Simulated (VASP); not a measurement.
# Ni (Fm-3m) in VASP: a series of runs

The runs below take Ni through single point, with PBE.

All numbers are computed with VASP 6.6.1; they aren't measurements. Logs are shortened: lines on timing, memory, paths and dates and some standing lists are left out, and cuts for length are marked.

### 1 The cell of the first run

The structure is cubic, space group Fm-3m (No. 225). Conventional cell: a = 3.519 Å, b = 3.519 Å, c = 3.519 Å, α = 90.00°, β = 90.00°, γ = 90.00°. Ni (site symmetry m-3m) has 12 Ni at 2.49 Å within 3.3 Å.

### 2 Single point, PBE

INCAR

```
SYSTEM = Ni
PREC = Accurate
ENCUT = 520
EDIFF = 1E-7
ISMEAR = 0
SIGMA = 0.05
LREAL = .False.
LASPH = .True.
NELM = 60
ALGO = Normal
ISIF = 2
LWAVE = .False.
LCHARG = .False.
GGA = PE
NBANDS = 11
```

KPOINTS

```
Automatic mesh
0
Gamma
  22 22 22
  0 0 0
```

POSCAR

```
Ni
1.0
    0.0000000000      1.7593096190      1.7593096190
    1.7593096190      0.0000000000      1.7593096190
    1.7593096190      1.7593096190      0.0000000000
Ni
1
Direct
    0.0000000000      0.0000000000      0.0000000000
```

Potentials or basis: VASP PAW PBE potentials, release 64 (Ni).

The run is started by

```console
> cat potpaw_PBE.64/Ni/POTCAR > POTCAR
> mpirun -np 1 vasp_std > vasp.out
```

OUTCAR:

```text
SYSTEM = Ni
   PREC = Accurate
   ENCUT = 520
   EDIFF = 1E-7
   ISMEAR = 0
   LREAL = .False.
   LASPH = .True.
   NELM = 60
   ISIF = 2
   GGA = PE

 ion  position               nearest neighbor table
   1  0.000  0.000  0.000-

  LATTYP: Found a face centered cubic cell.
 ALAT       =     3.5186192380

  Lattice vectors:

 A1 = (   0.0000000000,   1.7593096190,   1.7593096190)
 A2 = (   1.7593096190,   0.0000000000,   1.7593096190)
 A3 = (   1.7593096190,   1.7593096190,   0.0000000000)

Analysis of symmetry for initial positions (statically):
=====================================================================
 Subroutine PRICEL returns:
 Original cell was already a primitive cell.

 Routine SETGRP: Setting up the symmetry group for a
 face centered cubic supercell.

 Subroutine GETGRP returns: Found 48 space group operations
 (whereof 48 operations were pure point group operations)
 out of a pool of 48 trial point group operations.

The static configuration has the point symmetry O_h .

Analysis of symmetry for dynamics (positions and initial velocities):
=====================================================================
 Subroutine PRICEL returns:
 Original cell was already a primitive cell.

 Routine SETGRP: Setting up the symmetry group for a
 face centered cubic supercell.

 Subroutine GETGRP returns: Found 48 space group operations
 (whereof 48 operations were pure point group operations)
 out of a pool of 48 trial point group operations.

The dynamic configuration has the point symmetry O_h .

 Subroutine INISYM returns: Found 48 space group operations
 (whereof 48 operations are pure point group operations),
 and found     1 'primitive' translations

----------------------------------------------------------------------------------------

                                     Primitive cell

  volume of cell :      10.8907

  direct lattice vectors                    reciprocal lattice vectors
     0.000000000  1.759309619  1.759309619    -0.284202391  0.284202391  0.284202391
     1.759309619  0.000000000  1.759309619     0.284202391 -0.284202391  0.284202391
     1.759309619  1.759309619  0.000000000     0.284202391  0.284202391 -0.284202391

  length of vectors
     2.488039524  2.488039524  2.488039524     0.492252981  0.492252981  0.492252981

  position of ions in fractional coordinates (direct lattice)
     0.000000000  0.000000000  0.000000000

  ion indices of the primitive-cell ions
   primitive index   ion index
                 1           1

----------------------------------------------------------------------------------------

 KPOINTS: Automatic mesh

Automatic generation of k-mesh.
 Grid dimensions read from file:
 generate k-points for:   22   22   22

 Generating k-lattice:

  Cartesian coordinates                     Fractional coordinates (reciprocal lattice)
    -0.012918290  0.012918290  0.012918290     0.045454545  0.000000000  0.000000000
     0.012918290 -0.012918290  0.012918290     0.000000000  0.045454545  0.000000000
     0.012918290  0.012918290 -0.012918290     0.000000000  0.000000000  0.045454545

  Length of vectors
     0.022375135  0.022375135  0.022375135

  Shift w.r.t. Gamma in fractional coordinates (k-lattice)
     0.000000000  0.000000000  0.000000000

 Subroutine IBZKPT returns following result:
 ===========================================

 Found    328 irreducible k-points:

 Following reciprocal coordinates:
            Coordinates               Weight
  0.000000  0.000000  0.000000      1.000000
  0.045455  0.000000  0.000000      8.000000
  0.090909  0.000000  0.000000      8.000000
  0.136364  0.000000  0.000000      8.000000
  0.181818  0.000000  0.000000      8.000000
  0.227273  0.000000  0.000000      8.000000
[... 16 lines left out ...]
  0.500000  0.045455  0.000000     24.000000
 -0.454545  0.045455  0.000000     24.000000
 [... further k-points ...]
   k-points           NKPTS =    328   k-points in BZ     NKDIM =    328   number of bands    NBANDS=     11
   number of dos      NEDOS =    301   number of ions     NIONS =      1
   total plane-waves  NPLWV =   8000
   dimension x,y,z NGX =    20 NGY =   20 NGZ =   20
   dimension x,y,z NGXF=    40 NGYF=   40 NGZF=   40
   ions per type =               1
   NGX,Y,Z   is equivalent  to a cutoff of  13.36, 13.36, 13.36 a.u.
   NGXF,Y,Z  is equivalent  to a cutoff of  26.73, 26.73, 26.73 a.u.
 SYSTEM =  Ni
   PREC   = accura    normal or accurate (medium, high low for compatibility)
   ISTART =      0    job   : 0-new  1-cont  2-samecut
   ICHARG =      2    charge: 1-file 2-atom 10-const
   ISPIN  =      1    spin polarized calculation?
   LNONCOLLINEAR =      F non collinear calculations
   LSORBIT =      F    spin-orbit coupling
   LASPH  =      T    aspherical Exc in radial PAW
   ENCUT  =  520.0 eV  38.22 Ry    6.18 a.u.   4.63  4.63  4.63*2*pi/ulx,y,z
   NELM   =     60;   NELMIN=  2; NELMDL= -5     # of ELM steps
   EDIFF  = 0.1E-06   stopping-criterion for ELM
   LREAL  =      F    real-space projection
   EDIFFG = 0.1E-05   stopping-criterion for IOM
   NSW    =      0    number of steps for IOM
   IBRION =     -1    ionic relax: 0-MD 1-quasi-New 2-CG
   NFREE  =      0    steps in history (QN), initial steepest desc. (CG)
   ISIF   =      2    stress and relaxation
   ISYM   =      2    0-nonsym 1-usesym 2-fastsym
   POTIM  = 0.5000    time-step for ionic-motion
   TEBEG  =    0.0;   TEEND  =   0.0 temperature during run
   PSTRESS=    0.0 pullay stress
   NELECT =      10.0000    total number of electrons
   NUPDOWN=      -1.0000    fix difference up-down
   EMIN   =  10.00;   EMAX   =-10.00  energy-range for DOS
   EFERMI =   0.00;   METHOD = LEGACY
   ISMEAR =     0;   SIGMA  =   0.05  broadening in eV -4-tet -1-fermi 0-gaus
   EFERMI_NEDOS =   21; number of points for ismear=-14 and -15
   IALGO  =     38    algorithm
   IMIX   =      4    mixing-type and parameters
     AMIX     =   0.40;   BMIX     =  1.00
     AMIX_MAG =   1.60;   BMIX_MAG =  1.00
  volume/ion in A,a.u.               =      10.89        73.49
  Fermi-wavevector in a.u.,A,eV,Ry     =   1.591192  3.006917 34.448477  2.531892
  Thomas-Fermi vector in A             =   2.689770
   LORBIT       =      0    0 simple, 1 ext, 2 COOP (PROOUT), +10 PAW based schemes
   GGA     = PE    functional components
   LHFCALC =     F    Hartree Fock is set to
   AEXX    =    0.0000 exact exchange contribution
   IVDW    =     0    specifies the selected vdW correction
   LEPSILON=     F    determine dielectric tensor
   LRPA    =     F    only Hartree local field effects (RPA)
 non-spin polarized calculation
 Gauss-broadening in eV      SIGMA  =   0.05
  energy-cutoff  :      520.00
  volume of cell :       10.89
 maximum number of plane-waves:       306
   NGX =  9   NGY =  9   NGZ =  9

 number of electron      10.0000009 magnetization

 Free energy of the ion-electron system (eV)
  ---------------------------------------------------
  ext. energy  EPLUGINS =         0.00000000
  ---------------------------------------------------
  free energy    TOTEN  =        -5.41349497 eV

  energy without entropy =       -5.40741511  energy(sigma->0) =       -5.41045504

 E-fermi :   9.1518     XC(G=0): -13.2484

 val. band max:        9.1485759424   @ k =   0.4545   0.0909   0.0000
 cond. band min:       9.1523458598   @ k =   0.3636   0.2727   0.0909
 fundamental gap:      0.0037699174
 Fermi energy:         9.1518110295

 k-point     1 :       0.0000    0.0000    0.0000
  band No.  band energies     occupation
      1       0.3411      2.00000
      2       7.3224      2.00000
      3       7.3224      2.00000
      4       7.3224      2.00000
      5       8.4181      2.00000
      6       8.4181      2.00000
      7      32.9946      0.00000
      8      36.9215      0.00000
      9      36.9215      0.00000
     10      36.9215      0.00000
     11      39.9190      0.00000

 k-point     2 :       0.0455    0.0000    0.0000
  band No.  band energies     occupation
      1       0.4221      2.00000
      2       7.3000      2.00000
      3       7.3411      2.00000
      4       7.3411      2.00000
      5       8.4099      2.00000
      6       8.4099      2.00000
      7      32.7737      0.00000
      8      35.7271      0.00000
      9      36.7223      0.00000
     10      36.7223      0.00000
     11      40.2113      0.00000

 k-point     3 :       0.0909    0.0000    0.0000
  band No.  band energies     occupation
      1       0.6629      2.00000
      2       7.2368      2.00000
      3       7.3923      2.00000
      4       7.3923      2.00000
      5       8.3900      2.00000
      6       8.3900      2.00000
      7      31.6738      0.00000
      8      34.4403      0.00000
      9      36.2839      0.00000
     10      36.2839      0.00000
     11      40.8920      0.00000

 k-point     4 :       0.1364    0.0000    0.0000
  band No.  band energies     occupation
      1       1.0564      2.00000
      2       7.1449      2.00000
      3       7.4602      2.00000
      4       7.4602      2.00000
      5       8.3737      2.00000
      6       8.3737      2.00000
      7      29.6096      0.00000
      8      33.9606      0.00000
      9      35.8014      0.00000
     10      35.8014      0.00000
     11      40.9956      0.00000

 k-point     5 :       0.1818    0.0000    0.0000
  band No.  band energies     occupation
      1       1.5888      2.00000
      2       7.0446      2.00000
      3       7.5173      2.00000
      4       7.5173      2.00000
      5       8.3872      2.00000
      6       8.3872      2.00000
      7      27.2910      0.00000
      8      33.6605      0.00000
      9      35.3570      0.00000
     10      35.3570      0.00000
     11      41.0093      0.00000

 k-point     6 :       0.2273    0.0000    0.0000
  band No.  band energies     occupation
      1       2.2347      2.00000
      2       6.9664      2.00000
      3       7.5345      2.00000
      4       7.5345      2.00000
      5       8.4566      2.00000
      6       8.4566      2.00000
      7      24.9771      0.00000
      8      33.3081      0.00000
      9      34.9771      0.00000
     10      34.9771      0.00000
     11      40.8879      0.00000

 k-point     7 :       0.2727    0.0000    0.0000
  band No.  band energies     occupation
      1       2.9481      2.00000
      2       6.9571      2.00000
      3       7.5053      2.00000
      4       7.5053      2.00000
      5       8.5832      2.00000
      6       8.5832      2.00000
      7      22.7429      0.00000
      8      32.8906      0.00000
      9      34.6685      0.00000
     10      34.6685      0.00000
     11      39.8656      0.00000

 k-point     8 :       0.3182    0.0000    0.0000
  band No.  band energies     occupation
      1       3.6461      2.00000
      2       7.0907      2.00000
      3       7.4475      2.00000
      4       7.4475      2.00000
      5       8.7415      2.00000
      6       8.7415      2.00000
      7      20.6305      0.00000
      8      32.4575      0.00000
      9      34.4301      0.00000
     10      34.4301      0.00000
     11      38.8898      0.00000
[... 141 lines left out ...]
 k-point    19 :       0.3182    0.0455    0.0000
  band No.  band energies     occupation
      1       3.4817      2.00000
      2       6.9710      2.00000
      3       7.4470      2.00000
      4       7.5020      2.00000
      5       8.6467      2.00000
      6       8.7873      2.00000
      7      21.3685      0.00000
      8      32.1758      0.00000
      9      32.9912      0.00000
     10      35.9116      0.00000
     11      38.0197      0.00000

 k-point    20 :       0.3636    0.0455    0.0000
  band No.  band energies     occupation
      1       4.0994      2.00000
      2       7.2197      2.00000
      3       7.3750      2.00000
      4       7.4403      2.00000
      5       8.8690      2.00000
      6       8.9335      2.00000
      7      19.3582      0.00000
      8      31.8136      0.00000
      9      32.8671      0.00000
     10      35.1405      0.00000
     11      37.7599      0.00000

 k-point    21 :       0.4091    0.0455    0.0000
  band No.  band energies     occupation
      1       4.5160      2.00000
      2       7.3024      2.00000
      3       7.3805      2.00000
      4       7.6959      2.00000
      5       9.0558      1.99336
      6       9.1238      1.57247
      7      17.5622      0.00000
      8      31.5033      0.00000
      9      32.8761      0.00000
     10      34.4264      0.00000
     11      37.6306      0.00000

 k-point    22 :       0.4545    0.0455    0.0000
  band No.  band energies     occupation
      1       4.7279      2.00000
      2       7.2581      2.00000
      3       7.3344      2.00000
      4       8.2095      2.00000
      5       9.1340      1.38597
      6       9.4397      0.00000
      7      16.1150      0.00000
      8      31.2677      0.00000
      9      33.0306      0.00000
     10      33.8352      0.00000
     11      37.6411      0.00000

 k-point    23 :       0.5000    0.0455    0.0000
  band No.  band energies     occupation
      1       4.8043      2.00000
      2       7.2390      2.00000
      3       7.3098      2.00000
      4       8.4904      2.00000
      5       9.1549      0.92974
      6       9.7279      0.00000
      7      15.3046      0.00000
      8      31.1178      0.00000
      9      33.3405      0.00000
     10      33.4113      0.00000
     11      37.7133      0.00000

 k-point    24 :      -0.4545    0.0455    0.0000
  band No.  band energies     occupation
      1       4.7903      2.00000
      2       7.2477      2.00000
      3       7.3104      2.00000
      4       8.4484      2.00000
      5       9.1141      1.71431
      6       9.6785      0.00000
      7      15.4792      0.00000
      8      31.0538      0.00000
      9      33.1830      0.00000
     10      33.8070      0.00000
     11      37.3650      0.00000

 [... further k-points ...]
[... 5 lines left out ...]
  --------------------------------------------------------------------------------------
  -------------------------------------------------------------------------------------
  Total       -0.0875254     -0.0875254     -0.0875254     -0.0000000      0.0000000     -0.0000000
  in kB      -12.8762061    -12.8762061    -12.8762061     -0.0000000      0.0000000     -0.0000000
  external PRESSURE =     -12.8762061 kB  Pullay stress =       0.0000000 kB

 VOLUME and BASIS-vectors are now :
 -----------------------------------------------------------------------------
  energy-cutoff  :      520.00
  volume of cell :       10.89
      direct lattice vectors                 reciprocal lattice vectors
     0.000000000  1.759309619  1.759309619    -0.284202391  0.284202391  0.284202391
     1.759309619  0.000000000  1.759309619     0.284202391 -0.284202391  0.284202391
     1.759309619  1.759309619  0.000000000     0.284202391  0.284202391 -0.284202391

 POSITION                                       TOTAL-FORCE (eV/Angst)
 -----------------------------------------------------------------------------------
      0.00000      0.00000      0.00000        -0.000000     -0.000000     -0.000000
 -----------------------------------------------------------------------------------
    total drift:                                0.000000      0.000000      0.000000

  FREE ENERGIE OF THE ION-ELECTRON SYSTEM (eV)
  ---------------------------------------------------
  free  energy   TOTEN  =        -5.4134949735 eV

  energy  without entropy=       -5.4074151095  energy(sigma->0) =       -5.41045504
```

Wall time 15 s (1 thread of Intel Xeon 6975P-C (Granite Rapids), shared host); peak memory 0.15 GiB.

Results:

```
Free energy            : -5.4135 eV
Pressure               : -1.3 GPa
Band gap on the k mesh : zero (bands 5 and 6 overlap by 0.96 eV)
```

Caveat: the run has no spin polarisation. Spin polarisation is off, so any magnetic state and its effect on volume and gap are missing.

### 3 Single point, PBE, collinear spin, ferromagnetic start (10.89 Å³/atom)

INCAR

```
SYSTEM = Ni
PREC = Accurate ; ENCUT = 520
EDIFF = 1E-6 ; ISMEAR = 0
SIGMA = 0.05 ; LREAL = .False.
LASPH = .True. ; NELM = 150
ALGO = Normal ; ISIF = 2
LWAVE = .False. ; LCHARG = .False.
ISPIN = 2 ; MAGMOM = 0.76
LORBIT = 11 ; LMAXMIX = 4
GGA = PE ; NBANDS = 15
```

KPOINTS is that of step 2.

POSCAR is that of step 2.

Potentials or basis: VASP PAW PBE potentials, release 64 (Ni).

The run is started by

```console
> cat potpaw_PBE.64/Ni/POTCAR > POTCAR
> mpirun -np 1 vasp_std > vasp.out
```

It took 44 s on 1 thread of Intel Xeon 6975P-C (Granite Rapids), shared host; peak memory 0.19 GiB.

Results (log left out):

```
Free energy                                           : -5.4718 eV
Pressure                                              : 0.0 GPa
Net moment                                            : 0.64 μB per cell
Site moments                                          : Ni +0.66 μB
Valence electrons inside the program's atomic spheres : Ni 9.31
```

Levels at points of the mesh, in eV from the Fermi level:
Spin up:
| k point | band 3 | band 4 | band 5 | band 6 | band 7 | band 8 |
| --- | --- | --- | --- | --- | --- | --- |
| (0.00, 0.00, 0.00) | -2.46 | -2.46 | -1.28 | -1.28 | 23.70 | 27.56 |
| (0.50, 0.00, 0.00) | -2.44 | -0.63 | -0.63 | -0.30 | 5.63 | 22.20 |
| (0.50, 0.50, 0.00) | -0.57 | -0.50 | -0.50 | 2.43 | 9.19 | 14.80 |
Spin down:
```csv
k point,band 2,band 3,band 4,band 5,band 6,band 7,band 8,band 9
"(0.00, 0.00, 0.00)",-1.68,-1.68,-1.68,-0.68,-0.68,23.54,27.54,27.54
"(0.50, 0.00, 0.00)",-1.80,-1.80,-0.36,0.15,0.15,6.07,22.05,24.73
"(0.50, 0.50, 0.00)",-3.58,0.05,0.38,0.38,2.40,9.44,14.81,14.81
```

### 4 Single point, PBE, collinear spin, ferromagnetic start

This run uses another cell than the first one: it holds 2 atoms, not 1.

INCAR

```
SYSTEM = Ni
  PREC = Accurate
  ENCUT = 520
  EDIFF = 1E-7
  ISMEAR = 0
  SIGMA = 0.05
  LREAL = .False.
  LASPH = .True.
  NELM = 150
  ALGO = Normal
  ISIF = 2
  LWAVE = .False.
  LCHARG = .False.
  ISPIN = 2
  MAGMOM = 0.8 0.8
  LORBIT = 11
  LMAXMIX = 4
  GGA = PE
  NBANDS = 21
```

KPOINTS

```
Automatic mesh
0
Gamma
  14 14 10
  0 0 0
```

POSCAR

```
Ni
1.0
    0.0000000000      1.7593096190     -1.7593096190
    0.0000000000      1.7593096190      1.7593096190
    3.5186192380      0.0000000000      0.0000000000
Ni
2
Direct
    0.0000000000      0.0000000000      0.0000000000
    0.5000000000      0.5000000000      0.5000000000
```

The run is started by

```console
> cat potpaw_PBE.64/Ni/POTCAR > POTCAR
> mpirun -np 1 vasp_std > vasp.out
```

Wall time 76 s (1 thread of Intel Xeon 6975P-C (Granite Rapids), shared host); peak memory 0.24 GiB.

Results (log left out):

```
Free energy                                           : -10.9412 eV
Pressure                                              : -0.3 GPa
Net moment                                            : 1.22 μB per cell
Site moments                                          : Ni +0.62 μB
Valence electrons inside the program's atomic spheres : Ni 9.31
```

Stress tensor (GPa, compression positive):
```
-0.16  0.00  0.00
 0.00 -0.31  0.00
 0.00  0.00 -0.31
```

Levels at points of the mesh, in eV from the Fermi level:
Spin up:
| k point | band 9 | band 10 | band 11 | band 12 | band 13 | band 14 |
| --- | --- | --- | --- | --- | --- | --- |
| (0.00, 0.00, 0.00) | -0.54 | -0.48 | -0.48 | 2.44 | 9.21 | 14.81 |
| (0.50, 0.00, 0.00) | -1.39 | -1.39 | 0.96 | 0.96 | 11.50 | 11.50 |
| (0.50, 0.50, 0.00) | -0.47 | -0.47 | 2.44 | 2.44 | 9.21 | 9.21 |
| (0.00, 0.00, 0.50) | -1.60 | -1.60 | -0.90 | -0.90 | 19.24 | 19.24 |
| (0.50, 0.00, 0.50) | -0.60 | -0.60 | -0.30 | -0.30 | 5.65 | 5.65 |
| (0.50, 0.50, 0.50) | -0.47 | -0.47 | 7.72 | 7.72 | 7.72 | 7.72 |
Spin down:
```csv
k point,band 7,band 8,band 9,band 10,band 11,band 12,band 13,band 14
"(0.00, 0.00, 0.00)",-0.69,-0.69,0.04,0.38,0.38,2.40,9.44,14.81
"(0.50, 0.00, 0.00)",-1.15,-1.15,-0.59,-0.59,1.51,1.51,11.69,11.69
"(0.50, 0.50, 0.00)",0.37,0.37,0.38,0.38,2.40,2.40,9.44,9.44
"(0.00, 0.00, 0.50)",-0.82,-0.82,-0.82,-0.82,-0.33,-0.33,19.31,19.31
"(0.50, 0.00, 0.50)",-0.36,-0.36,0.14,0.14,0.14,0.14,6.07,6.07
"(0.50, 0.50, 0.50)",-0.78,-0.78,0.37,0.37,7.89,7.89,7.89,7.89
```

(Continued in part 2 of 2.)
